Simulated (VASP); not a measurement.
# WC (Amm2) in VASP: a series of runs

WC is run at these levels: PBEsol; tasks: single point.

All numbers are computed with VASP 6.6.1; they aren't measurements. Logs are shortened: lines on timing, memory, paths and dates and some standing lists are left out, and cuts for length are marked.

### Step 1. The cell of the first run

The structure is orthorhombic, space group Amm2 (No. 38). The conventional cell has a = 2.828 Å, b = 2.898 Å, c = 5.020 Å, α = 90.00°, β = 90.00°, γ = 90.00°. Within 2.9 Å of W (site symmetry mm2) lie 6 C at 2.15 to 2.21 Å and 8 W at 2.83 to 2.90 Å. Within 2.9 Å of C (site symmetry mm2) lie 6 W at 2.15 to 2.21 Å and 8 C at 2.83 to 2.90 Å.

### Step 2. Single point, PBEsol (atoms displaced along a vibrational mode)

The input, INCAR:

```
SYSTEM = WC
  PREC = Accurate
  ENCUT = 520
  EDIFF = 1E-7
  ISMEAR = 0
  SIGMA = 0.15
  LREAL = .FALSE.
  LASPH = .TRUE.
  NELM = 60
  ALGO = Normal
  ISIF = 2
  LWAVE = .FALSE.
  LCHARG = .FALSE.
  GGA = PS
  NBANDS = 16
```

The input, KPOINTS:

```
regular mesh
0
G
  24 24 22
  0 0 0
```

The input, POSCAR:

```
WC
1.0
    2.8984136670      0.0000000000      0.0000000000
   -1.4492068335      2.5100998663      0.0000000000
    0.0000000000      0.0000000000      2.8276119036
W C
1 1
Direct
   -0.0006507110     -0.0013014220      0.0000000000
    0.6766264298      0.3532528595      0.5000000000
```

Potentials or basis: VASP PAW PBE potentials, release 64 (W_sv, C).

Started as:

```
$ cat potpaw_PBE.64/W_sv/POTCAR potpaw_PBE.64/C/POTCAR > POTCAR
$ mpirun -np 1 vasp_std > vasp.out
```

OUTCAR:

```text
SYSTEM = WC
   PREC = Accurate
   ENCUT = 520
   EDIFF = 1E-7
   ISMEAR = 0
   LREAL = .FALSE.
   LASPH = .TRUE.
   NELM = 60
   ISIF = 2
   GGA = PS

 ion  position               nearest neighbor table
   1  0.999  0.999  0.000-   2 2.15   2 2.15   2 2.21   2 2.21   2 2.21   2 2.21
   2  0.677  0.353  0.500-   1 2.15   1 2.15   1 2.21   1 2.21   1 2.21   1 2.21

  LATTYP: Found a hexagonal cell.
 ALAT       =     2.8984136670
 C/A-ratio  =     0.9755722366

  Lattice vectors:

 A1 = (   2.8984136670,   0.0000000000,   0.0000000000)
 A2 = (  -1.4492068335,   2.5100998663,   0.0000000000)
 A3 = (   0.0000000000,   0.0000000000,   2.8276119036)

Analysis of symmetry for initial positions (statically):
=====================================================================
 Subroutine PRICEL returns:
 Original cell was already a primitive cell.

 Routine SETGRP: Setting up the symmetry group for a
 hexagonal supercell.

 Subroutine GETGRP returns: Found  4 space group operations
 (whereof  4 operations were pure point group operations)
 out of a pool of 24 trial point group operations.

The static configuration has the point symmetry C_2v.

Analysis of symmetry for dynamics (positions and initial velocities):
=====================================================================
 Subroutine PRICEL returns:
 Original cell was already a primitive cell.

 Routine SETGRP: Setting up the symmetry group for a
 hexagonal supercell.

 Subroutine GETGRP returns: Found  4 space group operations
 (whereof  4 operations were pure point group operations)
 out of a pool of 24 trial point group operations.

The dynamic configuration has the point symmetry C_2v.

 Subroutine INISYM returns: Found  4 space group operations
 (whereof  4 operations are pure point group operations),
 and found     1 'primitive' translations

----------------------------------------------------------------------------------------

                                     Primitive cell

  volume of cell :      20.5717

  direct lattice vectors                    reciprocal lattice vectors
     2.898413667  0.000000000  0.000000000     0.345016314  0.199195262  0.000000000
    -1.449206833  2.510099866  0.000000000     0.000000000  0.398390524  0.000000000
     0.000000000  0.000000000  2.827611904     0.000000000  0.000000000  0.353655323

  length of vectors
     2.898413667  2.898413667  2.827611904     0.398390524  0.398390524  0.353655323

  position of ions in fractional coordinates (direct lattice)
     0.999349289  0.998698578  0.000000000
     0.676626430  0.353252860  0.500000000

  ion indices of the primitive-cell ions
   primitive index   ion index
                 1           1
                 2           2

----------------------------------------------------------------------------------------

 KPOINTS: regular mesh

Automatic generation of k-mesh.
 Grid dimensions read from file:
 generate k-points for:   24   24   22

 Generating k-lattice:

  Cartesian coordinates                     Fractional coordinates (reciprocal lattice)
     0.014375680  0.008299803  0.000000000     0.041666667  0.000000000  0.000000000
     0.000000000  0.016599605  0.000000000     0.000000000  0.041666667  0.000000000
     0.000000000  0.000000000  0.016075242     0.000000000  0.000000000  0.045454545

  Length of vectors
     0.016599605  0.016599605  0.016075242

  Shift w.r.t. Gamma in fractional coordinates (k-lattice)
     0.000000000  0.000000000  0.000000000

 Subroutine IBZKPT returns following result:
 ===========================================

 Found   1884 irreducible k-points:

 Following reciprocal coordinates:
            Coordinates               Weight
  0.000000  0.000000  0.000000      1.000000
  0.041667 -0.000000  0.000000      4.000000
  0.000000  0.041667  0.000000      2.000000
  0.083333  0.000000  0.000000      4.000000
  0.000000  0.083333  0.000000      2.000000
  0.125000  0.000000  0.000000      4.000000
[... 16 lines left out ...]
  0.000000  0.458333  0.000000      2.000000
  0.500000  0.000000  0.000000      2.000000
 [... further k-points ...]
   k-points           NKPTS =   1884   k-points in BZ     NKDIM =   1884   number of bands    NBANDS=     16
   number of dos      NEDOS =    301   number of ions     NIONS =      2
   total plane-waves  NPLWV =  13824
   dimension x,y,z NGX =    24 NGY =   24 NGZ =   24
   dimension x,y,z NGXF=    48 NGYF=   48 NGZF=   48
   ions per type =               1   1
   NGX,Y,Z   is equivalent  to a cutoff of  13.77, 13.77, 14.11 a.u.
   NGXF,Y,Z  is equivalent  to a cutoff of  27.53, 27.53, 28.22 a.u.
 SYSTEM =  WC
   PREC   = accura    normal or accurate (medium, high low for compatibility)
   ISTART =      0    job   : 0-new  1-cont  2-samecut
   ICHARG =      2    charge: 1-file 2-atom 10-const
   ISPIN  =      1    spin polarized calculation?
   LNONCOLLINEAR =      F non collinear calculations
   LSORBIT =      F    spin-orbit coupling
   LASPH  =      T    aspherical Exc in radial PAW
   ENCUT  =  520.0 eV  38.22 Ry    6.18 a.u.   5.39  5.39  5.26*2*pi/ulx,y,z
   NELM   =     60;   NELMIN=  2; NELMDL= -5     # of ELM steps
   EDIFF  = 0.1E-06   stopping-criterion for ELM
   LREAL  =      F    real-space projection
   EDIFFG = 0.1E-05   stopping-criterion for IOM
   NSW    =      0    number of steps for IOM
   IBRION =     -1    ionic relax: 0-MD 1-quasi-New 2-CG
   NFREE  =      0    steps in history (QN), initial steepest desc. (CG)
   ISIF   =      2    stress and relaxation
   ISYM   =      2    0-nonsym 1-usesym 2-fastsym
   POTIM  = 0.5000    time-step for ionic-motion
   TEBEG  =    0.0;   TEEND  =   0.0 temperature during run
   PSTRESS=    0.0 pullay stress
   NELECT =      18.0000    total number of electrons
   NUPDOWN=      -1.0000    fix difference up-down
   EMIN   =  10.00;   EMAX   =-10.00  energy-range for DOS
   EFERMI =   0.00;   METHOD = LEGACY
   ISMEAR =     0;   SIGMA  =   0.15  broadening in eV -4-tet -1-fermi 0-gaus
   EFERMI_NEDOS =   21; number of points for ismear=-14 and -15
   IALGO  =     38    algorithm
   IMIX   =      4    mixing-type and parameters
     AMIX     =   0.40;   BMIX     =  1.00
     AMIX_MAG =   1.60;   BMIX_MAG =  1.00
  volume/ion in A,a.u.               =      10.29        69.41
  Fermi-wavevector in a.u.,A,eV,Ry     =   1.565820  2.958971 33.358675  2.451793
  Thomas-Fermi vector in A             =   2.668240
   LORBIT       =      0    0 simple, 1 ext, 2 COOP (PROOUT), +10 PAW based schemes
   GGA     = PS    functional components
   LHFCALC =     F    Hartree Fock is set to
   AEXX    =    0.0000 exact exchange contribution
   IVDW    =     0    specifies the selected vdW correction
   LEPSILON=     F    determine dielectric tensor
   LRPA    =     F    only Hartree local field effects (RPA)
 non-spin polarized calculation
 Gauss-broadening in eV      SIGMA  =   0.15
  energy-cutoff  :      520.00
  volume of cell :       20.57
 maximum number of plane-waves:       580
 NGX is ok and might be reduce to    24

 number of electron      18.0000000 magnetization

 Free energy of the ion-electron system (eV)
  ---------------------------------------------------
  ext. energy  EPLUGINS =         0.00000000
  ---------------------------------------------------
  free energy    TOTEN  =       -23.87779898 eV

  energy without entropy =      -23.87446664  energy(sigma->0) =      -23.87613281

 E-fermi :  11.0651     XC(G=0): -13.9755

 val. band max:       11.0510123136   @ k =  -0.2500  -0.4583   0.0000
 cond. band min:      11.0690627316   @ k =   0.4583   0.0833   0.4091
 fundamental gap:      0.0180504179
 Fermi energy:        11.0650974766

 k-point     1 :       0.0000    0.0000    0.0000
  band No.  band energies     occupation
      1     -62.8575      2.00000
      2     -26.8465      2.00000
      3     -26.7403      2.00000
      4     -26.7367      2.00000
      5      -3.4387      2.00000
      6       6.6565      2.00000
[... 8 lines left out ...]
     15      25.4411      0.00000
     16      27.4800      0.00000

 k-point     2 :       0.0417   -0.0000    0.0000
  band No.  band energies     occupation
      1     -62.8564      2.00000
      2     -26.8445      2.00000
      3     -26.7548      2.00000
      4     -26.7409      2.00000
      5      -3.3923      2.00000
      6       6.6777      2.00000
[... 8 lines left out ...]
     15      25.2951      0.00000
     16      27.6800      0.00000

 k-point     3 :       0.0000    0.0417    0.0000
  band No.  band energies     occupation
      1     -62.8564      2.00000
      2     -26.8445      2.00000
      3     -26.7521      2.00000
      4     -26.7438      2.00000
      5      -3.3909      2.00000
      6       6.6715      2.00000
[... 8 lines left out ...]
     15      25.3703      0.00000
     16      27.5846      0.00000

 k-point     4 :       0.0833    0.0000    0.0000
  band No.  band energies     occupation
      1     -62.8534      2.00000
      2     -26.8388      2.00000
      3     -26.7991      2.00000
      4     -26.7510      2.00000
      5      -3.2551      2.00000
      6       6.7129      2.00000
[... 8 lines left out ...]
     15      25.0044      0.00000
     16      28.1088      0.00000
[... 324 lines left out ...]
 k-point    22 :       0.4583    0.0000    0.0000
  band No.  band energies     occupation
      1     -62.7975      2.00000
      2     -27.5672      2.00000
      3     -26.9318      2.00000
      4     -26.7332      2.00000
      5      -0.1868      2.00000
      6       4.1086      2.00000
[... 8 lines left out ...]
     15      24.1375      0.00000
     16      28.8909      0.00000

 k-point    23 :       0.0000    0.4583    0.0000
  band No.  band energies     occupation
      1     -62.7973      2.00000
      2     -27.5717      2.00000
      3     -26.9356      2.00000
      4     -26.7305      2.00000
      5       0.0297      2.00000
      6       3.8639      2.00000
[... 8 lines left out ...]
     15      24.1762      0.00000
     16      29.2394      0.00000

 k-point    24 :       0.5000    0.0000    0.0000
  band No.  band energies     occupation
      1     -62.7964      2.00000
      2     -27.5807      2.00000
      3     -26.9351      2.00000
      4     -26.7312      2.00000
      5      -0.1086      2.00000
      6       4.0600      2.00000
[... 8 lines left out ...]
     15      23.9180      0.00000
     16      29.0546      0.00000

 [... further k-points ...]

------------------------ aborting loop because EDIFF is reached ----------------------------------------

  FORCE on cell =-STRESS in cart. coord.  units (eV):
  Direction    XX          YY          ZZ          XY          YZ          ZX
  --------------------------------------------------------------------------------------
  -------------------------------------------------------------------------------------
  Total       -0.0981046      0.5202461      0.2757328      0.0000000      0.0000000      0.0000000
  in kB       -7.6406233     40.5180207     21.4747380      0.0000000      0.0000000      0.0000000
  external PRESSURE =      18.1173785 kB  Pullay stress =       0.0000000 kB

 VOLUME and BASIS-vectors are now :
 -----------------------------------------------------------------------------
  energy-cutoff  :      520.00
  volume of cell :       20.57
      direct lattice vectors                 reciprocal lattice vectors
     2.898413667  0.000000000  0.000000000     0.345016314  0.199195262  0.000000000
    -1.449206833  2.510099866  0.000000000     0.000000000  0.398390524  0.000000000
     0.000000000  0.000000000  2.827611904     0.000000000  0.000000000  0.353655323

 POSITION                                       TOTAL-FORCE (eV/Angst)
 -----------------------------------------------------------------------------------
      1.44921      2.50683      0.00000         0.000000      0.889277      0.000000
      1.44921      0.88670      1.41381        -0.000000     -0.889277      0.000000
 -----------------------------------------------------------------------------------
    total drift:                                0.000000      0.000021      0.000000

  FREE ENERGIE OF THE ION-ELECTRON SYSTEM (eV)
  ---------------------------------------------------
  free  energy   TOTEN  =       -23.8777989758 eV

  energy  without entropy=      -23.8744666439  energy(sigma->0) =      -23.87613281
```

Wall time 3.7 min (1 thread of Intel Xeon Platinum 8488C (Sapphire Rapids), shared host); peak memory 0.68 GiB.

What came out:

* Free energy: -23.8778 eV
* Pressure: 1.8 GPa
* Largest force: 0.889 eV/Å
* Band gap on the k mesh: zero (bands 9 and 10 overlap by 1.29 eV)

Forces on the atoms (eV/Å):
```
W    0.000  0.889  0.000
C    0.000 -0.889  0.000
```

Caveat: the cell differs from its parent crystal (atoms displaced along a vibrational mode); the PAW data sets were made with another functional, which shifts forces and pressure a little; spin-orbit coupling is left out, which moves the levels of the heavy elements.

(Continued in part 2 of 2.)
